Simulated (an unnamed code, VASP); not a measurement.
## Two plane-wave programs on ZnIF

File POSCAR:

```
ZnIF
1.0
    3.6172055537      0.0000000000      0.0000000000
   -1.8086027768      3.1325919002      0.0000000000
    0.0000000000      0.0000000000     29.2390839184
Zn F I
1 1 1
Direct
    0.3333333333      0.6666666667      0.3177056327
    0.6666666667      0.3333333333      0.3515667074
    0.6666666667      0.3333333333      0.2541492033
```

Contents of INCAR.step1:

```
PREC = Accurate ; ENCUT = 520
EDIFF = 1E-5 ; ISMEAR = 0
SIGMA = 0.01 ; LREAL = F
LASPH = T ; NELM = 100
ALGO = Normal ; ISIF = 2
LWAVE = T ; LCHARG = F
LDIPOL = T ; IDIPOL = 3
DIPOL = 0.5 0.5 0.308 ; GGA = PE
NBANDS = 20
```

INCAR.step2

```
PREC = Accurate ; ENCUT = 520
EDIFF = 1E-6 ; ISMEAR = 0
SIGMA = 0.01 ; LREAL = F
LASPH = T ; NELM = 100
ALGO = Normal ; ISIF = 2
LWAVE = F ; LCHARG = F
LDIPOL = T ; IDIPOL = 3
DIPOL = 0.5 0.5 0.308 ; GGA = PE
LHFCALC = T ; HFSCREEN = 0.2079
PRECFOCK = Normal ; ISTART = 1
NBANDS = 20
```

Contents of KPOINTS:

```
Automatic mesh
0
Gamma
  6 6 1
```

Input for the unnamed code:

```yaml
crystal:
  lattice:
    - [3.6172055537, 0.0, 0.0]
    - [-1.8086027768, 3.1325919002, 0.0]
    - [0.0, 0.0, 29.2390839184]
  atoms:
    - { symbol: Zn, position: [0.3333333333, 0.6666666667, 0.3177056327] }
    - { symbol: F, position: [0.6666666667, 0.3333333333, 0.3515667074] }
    - { symbol: I, position: [0.6666666667, 0.3333333333, 0.2541492033] }
  periodic: [true, true, false]
kpoints:
  mp_grid: { grid: [6, 6, 1] }
  band_path:
    path: [[0.0, 0.0, 0.0], [0.5, 0.0, 0.0], [0.3333333333, 0.3333333333, 0.0]]
    npoints: 1
hamiltonian:
  xc: hse06
scf:
  occupations: { method: fixed }
  n_extra_bands: 4
output:
  forces: true
  stress: true
  eigenvalues: true
```

Alike in both runs: task single point; functional HSE06; k mesh 6 × 6 × 1; no spin polarisation.

|  | VASP | unnamed code |
| --- | --- | --- |
| version | VASP 6.6.1 | unnamed code |
| potentials or method | VASP PAW PBE potentials, release 64 (Zn, F, I) | plane waves, PAW |
| plane-wave cutoff (eV) | 520 | 420 |
| occupations | gaussian, width 0.01 eV | fixed |
| valence electrons in the cell | 26 | 36 |

|  | VASP | unnamed code | unnamed code less VASP |
| --- | --- | --- | --- |
| gap on the k mesh at the Fermi level (eV) | 1.17 | 1.19 | +0.016 |
| rms of the force components (eV/Å) | 0.009 | 0.009 | -0.0004 |

Atom by atom the forces differ by 0.003 eV/Å (rms over components). VASP's potentials hold 26 valence electrons a cell and the unnamed code's 36, so a difference there can come from the potentials and not from the codes. The unnamed code's warnings: stress exchange threshold loose, stress scf threshold loose.

Spin-orbit coupling is off throughout.

Cost of the runs:

- unnamed code: 91 s of wall time on 4 threads of an Arm Neoverse V2, started by `dft run input.yaml --threads 4 --pin off --max-ram 5529MiB --backend cpu --events-out ev --progress --plain --runs-dir out`.

Each time is that of a single run on a host shared with other jobs, which can slow it. A time includes anything else that the run computed. The unnamed code was a development build. These times show the scale of the cost.
